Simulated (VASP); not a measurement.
NbC: single point with PBE

NbC:

```
Nb C
1.0
     0.00000    2.25405    2.25405
     2.25405    0.00000    2.25405
     2.25405    2.25405    0.00000
Nb C
1 1
Direct
  0.00017 0.99998 0.00043
  0.49871 0.50016 0.49671
```

| Property | Result |
| --- | --- |
| Program | VASP 6.6.1 |
| Task | single point |
| Functional | PBE |
| Potentials or basis | VASP PAW PBE potentials, release 64 (Nb_sv, C) |
| Cutoff | 520 eV |
| k mesh | 4 × 4 × 4 |
| Occupations | gaussian, width 0.1 eV |
| Spin | no spin polarisation |

* Pressure: -3.4 GPa
* Largest force: 0.086 eV/Å
* Band gap on the k mesh: zero (an odd number of electrons rules out a gap without spin polarisation)

Forces in eV/Å, atoms in the order of the input:
```
Nb  -0.050 -0.068 -0.019
C    0.050  0.068  0.019
```

Stress tensor (GPa, compression positive):
```
-3.45 -0.09 -0.02
-0.09 -3.34 -0.03
-0.02 -0.03 -3.52
```

Levels at points of the mesh, in eV from the Fermi level:
```
           k point  band 6  band 7  band 8  band 9  band 10  band 11
(0.00, 0.00, 0.00)   -1.10   -1.10   -1.09    0.03     0.05     0.06
(0.50, 0.00, 0.00)   -7.19   -4.77   -4.77    2.21     2.21     3.61
(0.00, 0.50, 0.00)   -7.19   -4.77   -4.77    2.21     2.21     3.61
(0.00, 0.00, 0.50)   -7.19   -4.77   -4.77    2.21     2.21     3.61
(0.50, 0.50, 0.50)   -7.19   -4.77   -4.77    2.21     2.21     3.61
(0.50, 0.50, 0.00)   -3.86   -3.63   -1.06   -1.06     2.06     3.25
(0.00, 0.50, 0.50)   -3.86   -3.63   -1.06   -1.06     2.06     3.25
(0.50, 0.00, 0.50)   -3.86   -3.62   -1.06   -1.06     2.06     3.25
```

Wall time 21 s on 1 thread of Intel Xeon 8259CL (shared host), peak memory 0.14 GiB.

Caveat: the k points lie up to 0.60 Å⁻¹ apart, too coarse for converged energies and pressures of a metal; an odd number of electrons without spin polarisation forces a metal; a magnetic or distorted state may lie lower.
